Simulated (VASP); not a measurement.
Wanted: the native input for a VASP 6.6.1 run.

```
Task                   : single point
Functional             : PBE
Potentials or basis    : VASP PAW PBE potentials, release 64 (Co, Si)
Cutoff                 : 520 eV
k mesh                 : 14 × 14 × 14
Occupations            : gaussian, width 0.1 eV
Spin                   : no spin polarisation
Dipole correction      : no
Further INCAR settings : ALGO = Normal; EDIFF = 1e-06; NBANDS = 16
```

The structure of CoSi2 lies in POSCAR:

```
CoSi2
1.0
    0.0000000000      2.7064575405      2.7064575405
    2.7064575405      0.0000000000      2.7064575405
    2.7064575405      2.7064575405      0.0000000000
Co Si
1 2
Direct
    0.0000000000      0.0000000000      0.0000000000
    0.2500000000      0.2500000000      0.2500000000
    0.7500000000      0.7500000000      0.7500000000
```

The input as run:

INCAR

```
SYSTEM = CoSi2
ALGO = Normal
EDIFF = 1E-6
ENCUT = 520
GGA = PE
ISIF = 2
ISMEAR = 0
LASPH = .TRUE.
LCHARG = .FALSE.
LREAL = .FALSE.
LWAVE = .FALSE.
NBANDS = 16
NELM = 60
PREC = Accurate
SIGMA = 0.1
```

KPOINTS

```
k-points
0
G
  14 14 14
  0 0 0
```

Potentials or basis: VASP PAW PBE potentials, release 64 (Co, Si).

Launch:

```bash
$ cat potpaw_PBE.64/Co/POTCAR potpaw_PBE.64/Si/POTCAR > POTCAR
$ mpirun -np 1 vasp_std > vasp.out
```

It gave:

```
Pressure               : -5.2 GPa
Band gap on the k mesh : zero (an odd number of electrons rules out a gap without spin polarisation)
```

Caveat: the cell stands under tension; the run has no spin polarisation.

Wall time 37 s on 1 thread of Intel(R) Xeon(R) Platinum 8559C (Emerald Rapids), on a shared host, peak memory 0.2 GiB.
